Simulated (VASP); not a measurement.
# TmInO2 (R-3m) in VASP: further runs

Runs on TmInO2. Level: PBE. Tasks: single point.

Program: VASP 6.6.1. These are calculated values, not measurements. Logs are shortened: lines on timing, memory, paths and dates and some standing lists are left out, and cuts for length are marked.

## (1) The cell of the first run

The structure is trigonal, space group R-3m (No. 166). The conventional cell has a = 3.338 Å, b = 3.338 Å, c = 20.132 Å, α = 90.00°, β = 90.00°, γ = 120.00°. Tm (site symmetry -3m) has 6 O at 2.22 Å within 2.9 Å. In (site symmetry -3m) has 2 O at 2.26 Å within 3.0 Å. Within 3.0 Å of O (site symmetry 3m) lie 3 Tm at 2.22 Å and 1 In at 2.26 Å and 3 O at 2.92 Å.

## (2) Single point, PBE (16.19 Å³/atom)

Input file INCAR:

```
SYSTEM = TmInO2
PREC = Accurate ; ENCUT = 600
EDIFF = 1E-6 ; ISMEAR = 0
SIGMA = 0.1 ; LREAL = .False.
LASPH = .True. ; NELM = 200
ALGO = Normal ; ISIF = 2
LWAVE = .False. ; LCHARG = .False.
GGA = PE ; NBANDS = 25
GGA_COMPAT = .False. ; LMAXMIX = 6
```

Input file KPOINTS:

```
regular mesh
0
Gamma
  12 12 12
  0 0 0
```

Input file POSCAR:

```
TmInO2
1.0
    1.6692262387      0.9637282183      6.7107313054
   -1.6692262387      0.9637282183      6.7107313054
    0.0000000000     -1.9274564365      6.7107313054
Tm In O
1 1 2
Direct
    0.0000000000      0.0000000000      0.0000000000
    0.5000000000      0.5000000000      0.5000000000
    0.3877686328      0.3877686328      0.3877686328
    0.6122313672      0.6122313672      0.6122313672
```

Potentials or basis: VASP PAW PBE potentials, release 64 (Tm_3, In_d, O), 4f in core.

Command:

```sh
$ cat potpaw_PBE.64/Tm_3/POTCAR potpaw_PBE.64/In_d/POTCAR potpaw_PBE.64/O/POTCAR > POTCAR
$ mpirun -np 1 vasp_std > vasp.out
```

OUTCAR:

```text
SYSTEM = TmInO2
   PREC = Accurate
   ENCUT = 600
   EDIFF = 1E-6
   ISMEAR = 0
   LREAL = .False.
   LASPH = .True.
   NELM = 200
   ISIF = 2
   GGA = PE

 ion  position               nearest neighbor table
   1  0.000  0.000  0.000-   4 2.22   4 2.22   3 2.22   3 2.22   4 2.22   3 2.22   2 3.87   2 3.87
                             2 3.87   2 3.87   2 3.87   2 3.87
   2  0.500  0.500  0.500-   3 2.26   4 2.26   1 3.87   1 3.87   1 3.87   1 3.87   1 3.87   1 3.87

   3  0.388  0.388  0.388-   1 2.22   1 2.22   1 2.22   2 2.26
   4  0.612  0.612  0.612-   1 2.22   1 2.22   1 2.22   2 2.26

  LATTYP: Found a trigonal (rhomboedric) cell.
 ALAT       =     6.9820486226
 COS(alpha) =     0.8856872524

  Lattice vectors:

 A1 = (   1.6692262387,   0.9637282183,   6.7107313054)
 A2 = (  -1.6692262387,   0.9637282183,   6.7107313054)
 A3 = (   0.0000000000,  -1.9274564365,   6.7107313054)

Analysis of symmetry for initial positions (statically):
=====================================================================
 Subroutine PRICEL returns:
 Original cell was already a primitive cell.

 Routine SETGRP: Setting up the symmetry group for a
 trigonal (rhombohedral) supercell.

 Subroutine GETGRP returns: Found 12 space group operations
 (whereof 12 operations were pure point group operations)
 out of a pool of 12 trial point group operations.

The static configuration has the point symmetry D_3d.

Analysis of symmetry for dynamics (positions and initial velocities):
=====================================================================
 Subroutine PRICEL returns:
 Original cell was already a primitive cell.

 Routine SETGRP: Setting up the symmetry group for a
 trigonal (rhombohedral) supercell.

 Subroutine GETGRP returns: Found 12 space group operations
 (whereof 12 operations were pure point group operations)
 out of a pool of 12 trial point group operations.

The dynamic configuration has the point symmetry D_3d.

 Subroutine INISYM returns: Found 12 space group operations
 (whereof 12 operations are pure point group operations),
 and found     1 'primitive' translations

----------------------------------------------------------------------------------------

                                     Primitive cell

  volume of cell :      64.7725

  direct lattice vectors                    reciprocal lattice vectors
     1.669226239  0.963728218  6.710731305     0.299539984  0.172939490  0.049671685
    -1.669226239  0.963728218  6.710731305    -0.299539984  0.172939490  0.049671685
     0.000000000 -1.927456436  6.710731305     0.000000000 -0.345878980  0.049671685

  length of vectors
     6.982048623  6.982048623  6.982048623     0.349427454  0.349427454  0.349427454

  position of ions in fractional coordinates (direct lattice)
     0.000000000  0.000000000  0.000000000
     0.500000000  0.500000000  0.500000000
     0.387768633  0.387768633  0.387768633
     0.612231367  0.612231367  0.612231367

  ion indices of the primitive-cell ions
   primitive index   ion index
                 1           1
                 2           2
                 3           3
                 4           4

----------------------------------------------------------------------------------------

 KPOINTS: regular mesh

Automatic generation of k-mesh.
 Grid dimensions read from file:
 generate k-points for:   12   12   12

 Generating k-lattice:

  Cartesian coordinates                     Fractional coordinates (reciprocal lattice)
     0.024961665  0.014411624  0.004139307     0.083333333 -0.000000000  0.000000000
    -0.024961665  0.014411624  0.004139307    -0.000000000  0.083333333  0.000000000
     0.000000000 -0.028823248  0.004139307     0.000000000  0.000000000  0.083333333

  Length of vectors
     0.029118954  0.029118954  0.029118954

  Shift w.r.t. Gamma in fractional coordinates (k-lattice)
     0.000000000  0.000000000  0.000000000

 Subroutine IBZKPT returns following result:
 ===========================================

 Found    189 irreducible k-points:

 Following reciprocal coordinates:
            Coordinates               Weight
  0.000000  0.000000  0.000000      1.000000
  0.083333  0.000000  0.000000      6.000000
  0.166667  0.000000  0.000000      6.000000
  0.250000  0.000000  0.000000      6.000000
  0.333333  0.000000  0.000000      6.000000
  0.416667  0.000000  0.000000      6.000000
[... 16 lines left out ...]
  0.500000  0.166667  0.000000     12.000000
 -0.416667  0.166667 -0.000000     12.000000
 [... further k-points ...]
   k-points           NKPTS =    189   k-points in BZ     NKDIM =    189   number of bands    NBANDS=     25
   number of dos      NEDOS =    301   number of ions     NIONS =      4
   total plane-waves  NPLWV = 175616
   dimension x,y,z NGX =    56 NGY =   56 NGZ =   56
   dimension x,y,z NGXF=   112 NGYF=  112 NGZF=  112
   ions per type =               1   1   2
[... 34 lines left out ...]
   LHFCALC =     F    Hartree Fock is set to
   AEXX    =    0.0000 exact exchange contribution
   IVDW    =     0    specifies the selected vdW correction
   LEPSILON=     F    determine dielectric tensor
   LRPA    =     F    only Hartree local field effects (RPA)
 non-spin polarized calculation
 Gauss-broadening in eV      SIGMA  =   0.10
  energy-cutoff  :      600.00
  volume of cell :       64.77
 maximum number of plane-waves:      2188
   NGX = 27   NGY = 27   NGZ = 27

 number of electron      34.0000000 magnetization

 Free energy of the ion-electron system (eV)
  ---------------------------------------------------
  ext. energy  EPLUGINS =         0.00000000
  ---------------------------------------------------
  free energy    TOTEN  =       -26.80600550 eV

  energy without entropy =      -26.80461647  energy(sigma->0) =      -26.80531098

 E-fermi :   5.0001     XC(G=0): -10.5093

 val. band max:        4.9315681018   @ k =  -0.3333  -0.3333   0.1667
 cond. band min:       5.0170447369   @ k =  -0.2500   0.2500   0.2500
 fundamental gap:      0.0854766351
 Fermi energy:         5.0001313854

 k-point     1 :       0.0000    0.0000    0.0000
  band No.  band energies     occupation
      1     -19.5755      2.00000
      2     -18.7928      2.00000
      3     -18.7928      2.00000
      4     -13.6872      2.00000
      5     -12.1517      2.00000
      6      -9.5552      2.00000
[... 17 lines left out ...]
     24      14.1780      0.00000
     25      14.1780      0.00000

 k-point     2 :       0.0833    0.0000    0.0000
  band No.  band energies     occupation
      1     -19.5505      2.00000
      2     -18.8972      2.00000
      3     -18.8066      2.00000
      4     -13.5726      2.00000
      5     -12.2118      2.00000
      6      -9.5604      2.00000
[... 17 lines left out ...]
     24      14.2125      0.00000
     25      14.4439      0.00000

 k-point     3 :       0.1667    0.0000    0.0000
  band No.  band energies     occupation
      1     -19.4836      2.00000
      2     -19.1581      2.00000
      3     -18.8442      2.00000
      4     -13.2887      2.00000
      5     -12.3686      2.00000
      6      -9.5780      2.00000
[... 17 lines left out ...]
     24      13.8591      0.00000
     25      14.3190      0.00000

 k-point     4 :       0.2500    0.0000    0.0000
  band No.  band energies     occupation
      1     -19.5151      2.00000
      2     -19.3482      2.00000
      3     -18.8949      2.00000
      4     -12.9987      2.00000
      5     -12.5252      2.00000
      6      -9.6055      2.00000
[... 17 lines left out ...]
     24      12.9025      0.00000
     25      14.5199      0.00000
[... 477 lines left out ...]
 k-point    22 :       0.4167    0.1667    0.0000
  band No.  band energies     occupation
      1     -19.7631      2.00000
      2     -19.2678      2.00000
      3     -19.0745      2.00000
      4     -12.7993      2.00000
      5     -12.5478      2.00000
      6      -9.5791      2.00000
[... 17 lines left out ...]
     24      13.6086      0.00000
     25      14.7774      0.00000

 k-point    23 :       0.5000    0.1667    0.0000
  band No.  band energies     occupation
      1     -19.8934      2.00000
      2     -19.2288      2.00000
      3     -19.1262      2.00000
      4     -12.9090      2.00000
      5     -12.3762      2.00000
      6      -9.5852      2.00000
[... 17 lines left out ...]
     24      13.6310      0.00000
     25      14.3351      0.00000

 k-point    24 :      -0.4167    0.1667   -0.0000
  band No.  band energies     occupation
      1     -19.9392      2.00000
      2     -19.2308      2.00000
      3     -19.1285      2.00000
      4     -12.9506      2.00000
      5     -12.3137      2.00000
      6      -9.5884      2.00000
[... 17 lines left out ...]
     24      12.7703      0.00000
     25      14.4796      0.00000

 [... further k-points ...]

------------------------ aborting loop because EDIFF is reached ----------------------------------------

  FORCE on cell =-STRESS in cart. coord.  units (eV):
  Direction    XX          YY          ZZ          XY          YZ          ZX
  --------------------------------------------------------------------------------------
  -------------------------------------------------------------------------------------
  Total        1.7215998      1.7215998      1.5977794     -0.0000000      0.0000000      0.0000000
  in kB       42.5845343     42.5845343     39.5217815     -0.0000000      0.0000000      0.0000000
  external PRESSURE =      41.5636167 kB  Pullay stress =       0.0000000 kB

 VOLUME and BASIS-vectors are now :
 -----------------------------------------------------------------------------
  energy-cutoff  :      600.00
  volume of cell :       64.77
      direct lattice vectors                 reciprocal lattice vectors
     1.669226239  0.963728218  6.710731305     0.299539984  0.172939490  0.049671685
    -1.669226239  0.963728218  6.710731305    -0.299539984  0.172939490  0.049671685
     0.000000000 -1.927456436  6.710731305     0.000000000 -0.345878980  0.049671685

 POSITION                                       TOTAL-FORCE (eV/Angst)
 -----------------------------------------------------------------------------------
      0.00000      0.00000      0.00000        -0.000000      0.000000      0.000000
      0.00000      0.00000     10.06610         0.000000      0.000000      0.000000
      0.00000      0.00000      7.80663         0.000000      0.000000      0.113350
      0.00000      0.00000     12.32556         0.000000     -0.000000     -0.113350
 -----------------------------------------------------------------------------------
    total drift:                               -0.000000     -0.000000      0.000000

  FREE ENERGIE OF THE ION-ELECTRON SYSTEM (eV)
  ---------------------------------------------------
  free  energy   TOTEN  =       -26.8060054957 eV

  energy  without entropy=      -26.8046164728  energy(sigma->0) =      -26.80531098
```

Run time: 29 min. Hardware: 1 thread of AMD EPYC 7R43 (Zen 3), shared host; peak memory 0.67 GiB.

Results:

```yaml
Free_energy: -26.8060 eV
Pressure: 4.2 GPa
Largest_force: 0.113 eV/Å
Band_gap_on_the_k_mesh: zero (bands 17 and 18 overlap by 0.70 eV)
```

Forces on the atoms (eV/Å):
```
Tm   0.000  0.000  0.000
In   0.000  0.000  0.000
O    0.000  0.000  0.113
O    0.000  0.000 -0.113
```

Stress tensor (GPa, compression positive):
```
4.26 0.00 0.00
0.00 4.26 0.00
0.00 0.00 3.95
```

Caveat: the cell stands under pressure; spin-orbit coupling is left out, which moves the levels of the heavy elements; the 4f electrons are frozen in the core, so they carry no moment and show no levels; the run has no spin polarisation. Spin polarisation is off, so any magnetic state and its effect on volume and gap are missing.

## (3) Single point, PBE

This run uses another cell than the first one, of 16.69 Å³/atom.

Input file INCAR:

```
PREC = Accurate
ENCUT = 600
EDIFF = 1E-6
ISMEAR = 0
SIGMA = 0.1
LREAL = F
LASPH = T
NELM = 200
ALGO = Normal
ISIF = 2
LWAVE = F
LCHARG = T
GGA = PE
LELF = T
LVHAR = T
NBANDS = 25
GGA_COMPAT = F
LMAXMIX = 6
```

Input file KPOINTS:

```
regular mesh
0
Gamma
  12 12 12
```

Input file POSCAR:

```
TmInO2
1.0
    1.6880917240      0.9746202112      6.7645115113
   -1.6880917240      0.9746202112      6.7645115113
    0.0000000000     -1.9492404225      6.7645115113
Tm In O
1 1 2
Direct
    0.0000000000      0.0000000000      0.0000000000
    0.5000000000      0.5000000000      0.5000000000
    0.3872265212      0.3872265212      0.3872265212
    0.6127734788      0.6127734788      0.6127734788
```

Potentials or basis: VASP PAW PBE potentials, release 64 (Tm_3, In_d, O), 4f in core.

Command:

```sh
$ cat potpaw_PBE.64/Tm_3/POTCAR potpaw_PBE.64/In_d/POTCAR potpaw_PBE.64/O/POTCAR > POTCAR
$ mpirun -np 1 vasp_std > vasp.out
```

Run time: 22 min. Hardware: 1 thread of AMD EPYC 7R43 (Zen 3), shared host; peak memory 0.7 GiB.

The run converged. Its results:

```yaml
Free_energy: -26.8378 eV
Pressure: 0.9 GPa
Largest_force: 0.098 eV/Å
Band_gap_on_the_k_mesh: zero (bands 17 and 18 overlap by 0.79 eV)
```

Forces on the atoms (eV/Å):
```
Tm   0.000  0.000  0.000
In   0.000  0.000  0.000
O    0.000  0.000  0.098
O    0.000  0.000 -0.098
```

Stress tensor (GPa, compression positive):
```
1.01 0.00 0.00
0.00 1.01 0.00
0.00 0.00 0.64
```

Levels at points of the mesh, in eV from the Fermi level:
```tsv
k point	band 14	band 15	band 16	band 17	band 18	band 19	band 20	band 21
(0.00, 0.00, 0.00)	-3.84	-3.06	-2.17	-2.17	3.62	4.56	5.03	5.03
(0.50, 0.00, 0.00)	-3.69	-3.07	-2.47	-0.96	0.12	3.61	5.94	6.26
(0.50, 0.50, 0.00)	-3.61	-3.37	-2.55	-0.64	-0.19	3.40	5.39	6.36
(0.50, 0.50, 0.50)	-4.16	-2.11	-2.11	-1.25	1.99	5.01	5.01	5.66
```

Caveat: spin-orbit coupling is left out, which moves the levels of the heavy elements; the 4f electrons are frozen in the core, so they carry no moment and show no levels; the run has no spin polarisation. Spin polarisation is off, so any magnetic state and its effect on volume and gap are missing.

## (4) Single point, PBE

This run uses another cell than the first one, of 16.69 Å³/atom.

Input file INCAR:

```
SYSTEM = TmInO2
PREC = Accurate
ENCUT = 600
EDIFF = 1E-6
ISMEAR = 0
SIGMA = 0.1
LREAL = .False.
LASPH = .True.
NELM = 200
ALGO = Normal
ISIF = 2
LWAVE = .False.
LCHARG = .False.
GGA = PE
NBANDS = 25
GGA_COMPAT = .False.
LMAXMIX = 6
```

Input file KPOINTS:

```
regular mesh
0
Gamma
  12 12 12
  0 0 0
```

Input file POSCAR:

```
TmInO2
1.0
    1.6880988103      0.9746243026      6.7641346648
   -1.6880988103      0.9746243026      6.7641346648
    0.0000000000     -1.9492486052      6.7641346648
Tm In O
1 1 2
Direct
    0.0000000000      0.0000000000      0.0000000000
    0.5000000000      0.5000000000      0.5000000000
    0.3872213866      0.3872213866      0.3872213866
    0.6127786134      0.6127786134      0.6127786134
```

Command:

```sh
$ cat potpaw_PBE.64/Tm_3/POTCAR potpaw_PBE.64/In_d/POTCAR potpaw_PBE.64/O/POTCAR > POTCAR
$ mpirun -np 1 vasp_std > vasp.out
```

Run time: 21 min. Hardware: 1 thread of AMD EPYC 7R43 (Zen 3), shared host; peak memory 0.7 GiB.

The run converged. Its results:

```
Free energy            : -26.8377 eV
Pressure               : 0.9 GPa
Largest force          : 0.100 eV/Å
Band gap on the k mesh : zero (bands 17 and 18 overlap by 0.79 eV)
```

Forces in eV/Å, atoms in the order of the input:
```
Tm   0.000  0.000  0.000
In   0.000  0.000  0.000
O    0.000  0.000  0.100
O    0.000  0.000 -0.100
```

Stress tensor (GPa, compression positive):
```
1.01 0.00 0.00
0.00 1.01 0.00
0.00 0.00 0.66
```

Levels at points of the mesh, in eV from the Fermi level:
```tsv
k point	band 14	band 15	band 16	band 17	band 18	band 19	band 20	band 21
(0.00, 0.00, 0.00)	-3.84	-3.06	-2.17	-2.17	3.62	4.56	5.03	5.03
(0.50, 0.00, 0.00)	-3.69	-3.06	-2.47	-0.96	0.12	3.61	5.94	6.26
(0.50, 0.50, 0.00)	-3.61	-3.37	-2.55	-0.64	-0.19	3.40	5.39	6.36
(0.50, 0.50, 0.50)	-4.16	-2.11	-2.11	-1.25	1.99	5.01	5.01	5.66
```

Caveat: spin-orbit coupling is left out, which moves the levels of the heavy elements; the 4f electrons are frozen in the core, so they carry no moment and show no levels; the run has no spin polarisation. With open d or f shells a metallic result of PBE can be an artefact of self-interaction; +U or a hybrid may open a gap.

## (5) Single point, PBE

This run uses another cell than the first one, of 16.69 Å³/atom.

Input file INCAR:

```
SYSTEM = TmInO2
PREC = Accurate
ENCUT = 600
EDIFF = 1E-6
ISMEAR = 0
SIGMA = 0.1
LREAL = .FALSE.
LASPH = .TRUE.
NELM = 200
ALGO = Normal
ISIF = 2
LWAVE = .FALSE.
LCHARG = .TRUE.
GGA = PE
LELF = .TRUE.
LVHAR = .TRUE.
NBANDS = 25
GGA_COMPAT = .FALSE.
LMAXMIX = 6
```

Input file KPOINTS:

```
Automatic mesh
0
G
  12 12 12
  0 0 0
```

Input file POSCAR:

```
TmInO2
1.0
    1.6880917240      0.9746202112      6.7645115113
   -1.6880917240      0.9746202112      6.7645115113
    0.0000000000     -1.9492404225      6.7645115113
Tm In O
1 1 2
Direct
    0.0000000000      0.0000000000      0.0000000000
    0.5000000000      0.5000000000      0.5000000000
    0.3872265212      0.3872265212      0.3872265212
    0.6127734788      0.6127734788      0.6127734788
```

Command:

```sh
$ cat potpaw_PBE.64/Tm_3/POTCAR potpaw_PBE.64/In_d/POTCAR potpaw_PBE.64/O/POTCAR > POTCAR
$ mpirun -np 1 vasp_std > vasp.out
```

It took 28 min on 1 thread of AMD EPYC 7R43 (Zen 3), shared host; peak memory 0.7 GiB.

Results (log left out):

* Free energy: -26.8378 eV
* Pressure: 0.9 GPa
* Largest force: 0.098 eV/Å
* Band gap on the k mesh: zero (bands 17 and 18 overlap by 0.79 eV)

Forces on the atoms (eV/Å):
```
Tm   0.000  0.000  0.000
In   0.000  0.000  0.000
O    0.000  0.000  0.098
O    0.000  0.000 -0.098
```

Stress tensor (GPa, compression positive):
```
1.01 0.00 0.00
0.00 1.01 0.00
0.00 0.00 0.64
```

Levels at points of the mesh, in eV from the Fermi level:
```
           k point  band 14  band 15  band 16  band 17  band 18  band 19  band 20  band 21
(0.00, 0.00, 0.00)    -3.84    -3.06    -2.17    -2.17     3.62     4.56     5.03     5.03
(0.50, 0.00, 0.00)    -3.69    -3.07    -2.47    -0.96     0.12     3.61     5.94     6.26
(0.50, 0.50, 0.00)    -3.61    -3.37    -2.55    -0.64    -0.19     3.40     5.39     6.36
(0.50, 0.50, 0.50)    -4.16    -2.11    -2.11    -1.25     1.99     5.01     5.01     5.66
```

Caveat: spin-orbit coupling is left out, which moves the levels of the heavy elements; the 4f electrons are frozen in the core, so they carry no moment and show no levels; the run has no spin polarisation.

## (6) The runs side by side

| cell | gap on the mesh (eV) | pressure (GPa) | largest force (eV/Å) |
| --- | --- | --- | --- |
| a = 6.982 Å, angles 27.7°, 4 atoms, atomic positions A | none | 4.2 | 0.11 |
| a = 7.040 Å, angles 27.7°, 4 atoms, atomic positions B | none | 0.9 | 0.10 |
| a = 7.039 Å, angles 27.8°, 4 atoms, atomic positions B | none | 0.9 | 0.10 |

Alike in all rows: task single point; level PBE; potentials or basis VASP PAW PBE potentials, release 64 (Tm_3, In_d, O), 4f in core; no spin polarisation; k mesh 12 × 12 × 12; cutoff (eV) 600; smearing gaussian 0.1 eV.

Caveats: spin-orbit coupling is left out, which moves the levels of the heavy elements; the 4f electrons are frozen in the core, so they carry no moment and show no levels; the run has no spin polarisation; the cell stands under pressure (at least some runs).

Total energies depend on the potentials used, so only differences within one code and one set of settings carry meaning.

The gap in the log of VASP goes by the Fermi energy; the results here count the filled bands.